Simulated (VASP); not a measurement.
Here is a VASP 6.6.1 calculation.

Contents of INCAR:

```
SYSTEM = SrO
PREC = Accurate
ENCUT = 600
EDIFF = 1E-6
ISMEAR = 0
SIGMA = 0.02
LREAL = .False.
LASPH = .True.
NELM = 120
ALGO = Normal
ISIF = 2
LWAVE = .False.
LCHARG = .False.
GGA = PE
NBANDS = 15
GGA_COMPAT = .False.
```

File KPOINTS:

```
Automatic mesh
0
Gamma
  6 6 6
  0 0 0
```

The input POSCAR:

```
SrO
1.0
   -0.0277077994      2.5958744563      2.5958744563
    2.5958744563     -0.0277077994      2.5958744563
    2.5958744563      2.5958744563     -0.0277077994
Sr O
1 1
Direct
    0.0000000000      0.0000000000      0.0000000000
    0.5000000000      0.5000000000      0.5000000000
```

Potentials or basis: VASP PAW PBE potentials, release 64 (Sr_sv, O).

Launch:

```bash
$ cat potpaw_PBE.64/Sr_sv/POTCAR potpaw_PBE.64/O/POTCAR > POTCAR
$ mpirun -np 1 vasp_std > vasp.out
```

Estimate the pressure.

-0.8 GPa.

Estimate the band gap on the k mesh.

3.26 eV (least direct gap 3.39 eV).

Stress tensor (GPa, compression positive):
```
-0.77  0.56  0.56
 0.56 -0.77  0.56
 0.56  0.56 -0.77
```

Caveat: the cell differs from its parent crystal (strained cell). A k mesh can miss the band edges.

Cost: the PBE single point behind this (2 atoms in its input) took 38 s of wall time on one MPI rank of Intel Xeon 8481C. The host was shared, so the time is rough.
